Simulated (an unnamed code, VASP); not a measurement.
**Cd3Te2: VASP beside the unnamed code**

The input INCAR:

```
SYSTEM = Cd3Te2
PREC = Accurate
ENCUT = 500
EDIFF = 1E-7
ISMEAR = 0
SIGMA = 0.2
LREAL = .FALSE.
LASPH = .TRUE.
NELM = 120
ALGO = Normal
ISIF = 3
LWAVE = .FALSE.
LCHARG = .FALSE.
GGA = PE
IBRION = 2
NSW = 36
EDIFFG = -0.08
GGA_COMPAT = .FALSE.
NELMIN = 4
```

KPOINTS

```
regular mesh
0
G
  2 2 4
  0 0 0
```

The input POSCAR:

```
Cd3Te2
1.0
    7.9700000000      0.0000000000      0.0000000000
    0.0000000000      7.9700000000      0.0000000000
    0.0000000000      0.0000000000      4.2300000000
Cd Te
6 4
Direct
    0.3190000000      0.1810000000      0.5000000000
    0.6810000000      0.8190000000      0.5000000000
    0.8190000000      0.3190000000      0.5000000000
    0.1810000000      0.6810000000      0.5000000000
    0.0000000000      0.0000000000      0.0000000000
    0.5000000000      0.5000000000      0.0000000000
    0.1110000000      0.3890000000      0.0000000000
    0.8890000000      0.6110000000      0.0000000000
    0.3890000000      0.8890000000      0.0000000000
    0.6110000000      0.1110000000      0.0000000000
```

Input for the unnamed code:

```yaml
crystal:
  lattice:
    - [7.97, 0.0, 0.0]
    - [0.0, 7.97, 0.0]
    - [0.0, 0.0, 4.23]
  atoms:
    - { symbol: Cd, position: [0.319, 0.181, 0.5] }
    - { symbol: Cd, position: [0.681, 0.819, 0.5] }
    - { symbol: Cd, position: [0.819, 0.319, 0.5] }
    - { symbol: Cd, position: [0.181, 0.681, 0.5] }
    - { symbol: Cd, position: [0.0, 0.0, 0.0] }
    - { symbol: Cd, position: [0.5, 0.5, 0.0] }
    - { symbol: Te, position: [0.111, 0.389, 0.0] }
    - { symbol: Te, position: [0.889, 0.611, 0.0] }
    - { symbol: Te, position: [0.389, 0.889, 0.0] }
    - { symbol: Te, position: [0.611, 0.111, 0.0] }
basis:
  ecutwfc: 420
kpoints:
  mp_grid: { grid: [2, 2, 4] }
hamiltonian:
  xc: pbe
scf:
  occupations: { method: gaussian, width: 0.2 }
  lower_state_search: "off"
output:
  forces: true
  stress: true
  eigenvalues: true
relax:
  adjacent_minimum: "off"
  f_tol: 0.08
  max_steps: 16
  cell: { stress_tol: 0.8 }
```

Alike in both runs: task relaxation of cell and atoms; functional PBE; k mesh 2 × 2 × 4; occupations gaussian, width 0.2 eV; no spin polarisation.

```csv
,VASP,unnamed code
version,VASP 6.6.1,unnamed code
potentials or method,"VASP PAW PBE potentials, release 64 (Cd, Te)","scalar-relativistic, plane waves, PAW"
plane-wave cutoff (eV),500,420
valence electrons in the cell,96,184
```

VASP gave:

```
gap on the k mesh at the Fermi level, each at its own relaxed structure (eV)  : none
relaxed volume (Å³/atom)                                                      : 33.34
relaxed length of the cell vector where the two differ most in proportion (Å) : 4.517
```

Question: What did the unnamed code give for the same quantities?

Answer: gap on the k mesh at the Fermi level, each at its own relaxed structure (eV): none; relaxed volume (Å³/atom): 32.72; relaxed length of the cell vector where the two differ most in proportion (Å): 4.466.

A gap of «none» marks a metal or a gap that the smearing closes. VASP's potentials hold 96 valence electrons a cell and the unnamed code's 184, so a difference there can come from the potentials and not from the codes.

The k mesh is coarse, so the values compare programs but aren't converged. Neither program's run includes spin-orbit coupling. Noted on VASP's run: the volume moved by over 15 %.

How long it took:

|  | VASP | unnamed code |
| --- | --- | --- |
| wall time | not given | 5.1 min |
| run on | 1 core | 1 thread |
| processor | virtual AMD Turin | Arm Neoverse V2 |
| launch command | `mpirun -np 1 vasp_std > vasp.out` | `dft run input.yaml --threads 1 --pin off --max-ram 2560MiB --backend cpu --events-out ev --progress --plain --runs-dir out` |

Each run was timed once on a shared host, so it is rough. The unnamed code's time covers its whole relaxation, of 13 steps. The unnamed code was a development build.
